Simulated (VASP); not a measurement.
# KIr4 (I4/mmm) in VASP: single point with PBE

Aim: the single point of KIr4 with PBE.

All numbers are computed with VASP 6.6.1; they aren't measurements. Logs are shortened: lines on timing, memory, paths and dates and some standing lists are left out, and cuts for length are marked.

### Step 1. The cell of the first run

Symmetry: I4/mmm, No. 139, tetragonal system. Conventional cell: a = 4.241 Å, b = 4.241 Å, c = 10.669 Å, α = 90.00°, β = 90.00°, γ = 90.00°. Within 4.3 Å of K (site symmetry 4/mmm) lie 18 Ir at 3.23 to 4.14 Å and 4 K at 4.24 Å. Within 3.5 Å of Ir (site symmetry -4m2) lie 8 Ir at 2.58 to 3.00 Å and 4 K at 3.41 Å. Within 3.1 Å of Ir (site symmetry 4mm) lie 5 Ir at 2.38 to 2.58 Å.

The cell was generated, and may not be a known phase.

### Step 2. Single point, PBE

File INCAR:

```
PREC = Accurate
ENCUT = 500
EDIFF = 1E-6
ISMEAR = 0
SIGMA = 0.2
LREAL = F
LASPH = T
NELM = 120
ALGO = Normal
ISIF = 2
LWAVE = F
LCHARG = F
GGA = PE
NBANDS = 30
GGA_COMPAT = F
```

File KPOINTS:

```
Automatic mesh
0
Gamma
  5 5 5
```

File POSCAR:

```
KIr4
1.0
   -2.1204661246      2.1204661246      5.3343496513
    2.1204661246     -2.1204661246      5.3343496513
    2.1204661246      2.1204661246     -5.3343496513
K Ir
1 4
Direct
    0.0000000000      0.0000000000      0.0000000000
    0.2500000000      0.7500000000      0.5000000000
    0.7500000000      0.2500000000      0.5000000000
    0.3884504129      0.3884504129      0.0000000000
    0.6115495871      0.6115495871      0.0000000000
```

Potentials or basis: VASP PAW PBE potentials, release 64 (K_sv, Ir).

On the command line:

```sh
> cat potpaw_PBE.64/K_sv/POTCAR potpaw_PBE.64/Ir/POTCAR > POTCAR
> mpirun -np 1 vasp_std > vasp.out
```

OUTCAR:

```text
PREC = Accurate
   ENCUT = 500
   EDIFF = 1E-6
   ISMEAR = 0
   LREAL = F
   LASPH = T
   NELM = 120
   ISIF = 2
   GGA = PE

 ion  position               nearest neighbor table
   1  0.000  0.000  0.000-   5 3.23   5 3.23   5 3.23   4 3.23   5 3.23   4 3.23   4 3.23   4 3.23
                             2 3.41   3 3.41   3 3.41   2 3.41   3 3.41   2 3.41   2 3.41   3 3.41
   2  0.250  0.750  0.500-   5 2.58   4 2.58   4 2.58   5 2.58   3 3.00   3 3.00   3 3.00   3 3.00
                             1 3.41   1 3.41   1 3.41   1 3.41
   3  0.750  0.250  0.500-   5 2.58   4 2.58   4 2.58   5 2.58   2 3.00   2 3.00   2 3.00   2 3.00
                             1 3.41   1 3.41   1 3.41   1 3.41
   4  0.388  0.388  0.000-   5 2.38   3 2.58   2 2.58   2 2.58   3 2.58   1 3.23   1 3.23   1 3.23
                             1 3.23
   5  0.612  0.612  0.000-   4 2.38   2 2.58   3 2.58   3 2.58   2 2.58   1 3.23   1 3.23   1 3.23
                             1 3.23

  LATTYP: Found a body centered tetragonal cell.
 ALAT       =     4.2409322492
 C/A-ratio  =     2.5156495496

  Lattice vectors:

 A1 = (  -2.1204661246,   2.1204661246,   5.3343496513)
 A2 = (   2.1204661246,  -2.1204661246,   5.3343496513)
 A3 = (   2.1204661246,   2.1204661246,  -5.3343496513)

Analysis of symmetry for initial positions (statically):
=====================================================================
 Subroutine PRICEL returns:
 Original cell was already a primitive cell.

 Routine SETGRP: Setting up the symmetry group for a
 body centered tetragonal supercell.

 Subroutine GETGRP returns: Found 16 space group operations
 (whereof 16 operations were pure point group operations)
 out of a pool of 16 trial point group operations.

The static configuration has the point symmetry D_4h.

Analysis of symmetry for dynamics (positions and initial velocities):
=====================================================================
 Subroutine PRICEL returns:
 Original cell was already a primitive cell.

 Routine SETGRP: Setting up the symmetry group for a
 body centered tetragonal supercell.

 Subroutine GETGRP returns: Found 16 space group operations
 (whereof 16 operations were pure point group operations)
 out of a pool of 16 trial point group operations.

The dynamic configuration has the point symmetry D_4h.

 Subroutine INISYM returns: Found 16 space group operations
 (whereof 16 operations are pure point group operations),
 and found     1 'primitive' translations
[... 94 lines left out ...]
   EDIFF  = 0.1E-05   stopping-criterion for ELM
   LREAL  =      F    real-space projection
   EDIFFG = 0.1E-04   stopping-criterion for IOM
   NSW    =      0    number of steps for IOM
   IBRION =     -1    ionic relax: 0-MD 1-quasi-New 2-CG
   NFREE  =      0    steps in history (QN), initial steepest desc. (CG)
   ISIF   =      2    stress and relaxation
   ISYM   =      2    0-nonsym 1-usesym 2-fastsym
   POTIM  = 0.5000    time-step for ionic-motion
   TEBEG  =    0.0;   TEEND  =   0.0 temperature during run
   PSTRESS=    0.0 pullay stress
   NELECT =      45.0000    total number of electrons
   NUPDOWN=      -1.0000    fix difference up-down
   EMIN   =  10.00;   EMAX   =-10.00  energy-range for DOS
   EFERMI =   0.00;   METHOD = LEGACY
   ISMEAR =     0;   SIGMA  =   0.20  broadening in eV -4-tet -1-fermi 0-gaus
   EFERMI_NEDOS =   21; number of points for ismear=-14 and -15
   IALGO  =     38    algorithm
   IMIX   =      4    mixing-type and parameters
     AMIX     =   0.40;   BMIX     =  1.00
     AMIX_MAG =   1.60;   BMIX_MAG =  1.00
  volume/ion in A,a.u.               =      19.19       129.49
  Fermi-wavevector in a.u.,A,eV,Ry     =   1.271972  2.403679 22.013047  1.617913
  Thomas-Fermi vector in A             =   2.404876
   LORBIT       =      0    0 simple, 1 ext, 2 COOP (PROOUT), +10 PAW based schemes
   GGA     = PE    functional components
   LHFCALC =     F    Hartree Fock is set to
   AEXX    =    0.0000 exact exchange contribution
   IVDW    =     0    specifies the selected vdW correction
   LEPSILON=     F    determine dielectric tensor
   LRPA    =     F    only Hartree local field effects (RPA)
 non-spin polarized calculation
 Gauss-broadening in eV      SIGMA  =   0.20
  energy-cutoff  :      500.00
  volume of cell :       95.94
 maximum number of plane-waves:      2448
 NGX is ok and might be reduce to    48

 number of electron      45.0000001 magnetization

 Free energy of the ion-electron system (eV)
  ---------------------------------------------------
  ext. energy  EPLUGINS =         0.00000000
  ---------------------------------------------------
  free energy    TOTEN  =       -33.54571045 eV

  energy without entropy =      -33.41310875  energy(sigma->0) =      -33.47940960

 E-fermi :   5.5140     XC(G=0): -11.5787

 val. band max:        5.5107537675   @ k =  -0.4000   0.4000   0.0000
 cond. band min:       5.5478222531   @ k =  -0.2000   0.2000   0.0000
 fundamental gap:      0.0370684856
 Fermi energy:         5.5139596040

 k-point     1 :       0.0000    0.0000    0.0000
  band No.  band energies     occupation
      1     -23.5394      2.00000
      2      -7.2328      2.00000
      3      -7.1457      2.00000
      4      -7.1457      2.00000
      5      -2.6519      2.00000
      6       0.2538      2.00000
[... 583 lines left out ...]
     29      10.4176      0.00000
     30      11.6835      0.00000

------------------------ aborting loop because EDIFF is reached ----------------------------------------

  FORCE on cell =-STRESS in cart. coord.  units (eV):
  Direction    XX          YY          ZZ          XY          YZ          ZX
  --------------------------------------------------------------------------------------
  -------------------------------------------------------------------------------------
  Total        0.1356176      0.1356176      0.3541838      0.0000000     -0.0000000      0.0000000
  in kB        2.2647621      2.2647621      5.9147331      0.0000000     -0.0000000      0.0000000
  external PRESSURE =       3.4814191 kB  Pullay stress =       0.0000000 kB

 VOLUME and BASIS-vectors are now :
 -----------------------------------------------------------------------------
  energy-cutoff  :      500.00
  volume of cell :       95.94
      direct lattice vectors                 reciprocal lattice vectors
    -2.120466125  2.120466125  5.334349651     0.000000000  0.235797212  0.093732138
     2.120466125 -2.120466125  5.334349651     0.235797212  0.000000000  0.093732138
     2.120466125  2.120466125 -5.334349651     0.235797212  0.235797212  0.000000000

 POSITION                                       TOTAL-FORCE (eV/Angst)
 -----------------------------------------------------------------------------------
      0.00000      0.00000      0.00000        -0.000000     -0.000000     -0.000000
      2.12047      0.00000      2.66717        -0.000000     -0.000000      0.000000
      0.00000      2.12047      2.66717        -0.000000     -0.000000     -0.000000
      0.00000      0.00000      4.14426         0.000000      0.000000     -0.045549
      0.00000      0.00000      6.52444         0.000000      0.000000      0.045549
 -----------------------------------------------------------------------------------
    total drift:                                0.000000     -0.000000      0.000000

  FREE ENERGIE OF THE ION-ELECTRON SYSTEM (eV)
  ---------------------------------------------------
  free  energy   TOTEN  =       -33.5457104464 eV

  energy  without entropy=      -33.4131087472  energy(sigma->0) =      -33.47940960
```

OSZICAR:

```text
N       E                     dE             d eps       ncg     rms          rms(c)
DAV:   1     0.444058105514E+03    0.44406E+03   -0.19414E+04  1080   0.140E+03
DAV:   2    -0.328745391838E+01   -0.44735E+03   -0.42376E+03  1086   0.431E+02
DAV:   3    -0.341638052719E+02   -0.30876E+02   -0.27668E+02  1298   0.108E+02
DAV:   4    -0.358229536967E+02   -0.16591E+01   -0.16426E+01  1654   0.269E+01
DAV:   5    -0.358986253880E+02   -0.75672E-01   -0.75625E-01  1644   0.374E+00    0.241E+01
DAV:   6    -0.337997623416E+02    0.20989E+01   -0.72036E+00  1476   0.209E+01    0.896E+00
DAV:   7    -0.339448356332E+02   -0.14507E+00   -0.20036E+00  1608   0.179E+01    0.614E+00
DAV:   8    -0.335726278872E+02    0.37221E+00   -0.92992E-01  1628   0.130E+01    0.262E+00
DAV:   9    -0.335461512705E+02    0.26477E-01   -0.72936E-02  1254   0.215E+00    0.682E-01
DAV:  10    -0.335459911782E+02    0.16009E-03   -0.97747E-03  1618   0.853E-01    0.202E-01
DAV:  11    -0.335456989225E+02    0.29226E-03   -0.11518E-03  1584   0.451E-01    0.414E-02
DAV:  12    -0.335457103274E+02   -0.11405E-04   -0.88078E-05  1244   0.755E-02    0.152E-02
DAV:  13    -0.335457104464E+02   -0.11895E-06   -0.63618E-06  1472   0.166E-02
   1 F= -.33545710E+02 E0= -.33479410E+02  d E =-.132602E+00
```

Run time: 1.8 min. Hardware: 1 thread of Intel Xeon 8481C, shared host; peak memory 0.34 GiB.

Results:

```
Free energy            : -33.5457 eV
Pressure               : 0.3 GPa
Largest force          : 0.046 eV/Å
Band gap on the k mesh : zero (an odd number of electrons rules out a gap without spin polarisation)
```

Forces on the atoms (eV/Å):
```
K    0.000  0.000  0.000
Ir   0.000  0.000  0.000
Ir   0.000  0.000  0.000
Ir   0.000  0.000 -0.046
Ir   0.000  0.000  0.046
```

Caveat: spin-orbit coupling is left out, which moves the levels of the heavy elements.

The gap in the log of VASP goes by the Fermi energy; the results here count the filled bands.